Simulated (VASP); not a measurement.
Ti20Si, 21 atoms in the cell. The cell holds a slab with vacuum, 21 atoms: a = 5.772 Å, b = 5.772 Å, c = 26.514 Å, α = 90.00°, β = 90.00°, γ = 120.00°. 

| Item | Value |
| --- | --- |
| Program | VASP 6.6.1 |
| Task | single point |
| Functional | PBE |
| Dispersion | D3(BJ) |
| Potentials or basis | VASP PAW PBE potentials, release 64 (Ti_sv, Si) |
| Cutoff | 450 eV |
| k mesh | 6 × 6 × 1 |
| Occupations | gaussian, width 0.1 eV |
| Spin | no spin polarisation |
| Dipole correction | yes |
| Second try | not_converged |
| Further INCAR settings | ALGO = Normal; EDIFF = 1e-06; NBANDS = 138; AMIX = 0.1; BMIX = 0.0001; NELMDL = -8 |

Potentials or basis: VASP PAW PBE potentials, release 64 (Ti_sv, Si).

The run is started by

```console
$ cat potpaw_PBE.64/Ti_sv/POTCAR potpaw_PBE.64/Si/POTCAR > POTCAR
$ mpirun -np 4 vasp_std > vasp.out
```

Hardware: 4 MPI ranks on Intel(R) Xeon(R) Platinum 8259CL CPU @ 2.50GHz (Skylake/Cascade Lake) (shared host).

Question: Estimate the wall time of this run.

Answer: It took 24 min on 4 MPI ranks on Intel(R) Xeon(R) Platinum 8259CL CPU @ 2.50GHz (Skylake/Cascade Lake), on a shared host, peak memory 0.88 GiB a rank. Counts: scf iterations 45, k points 7.
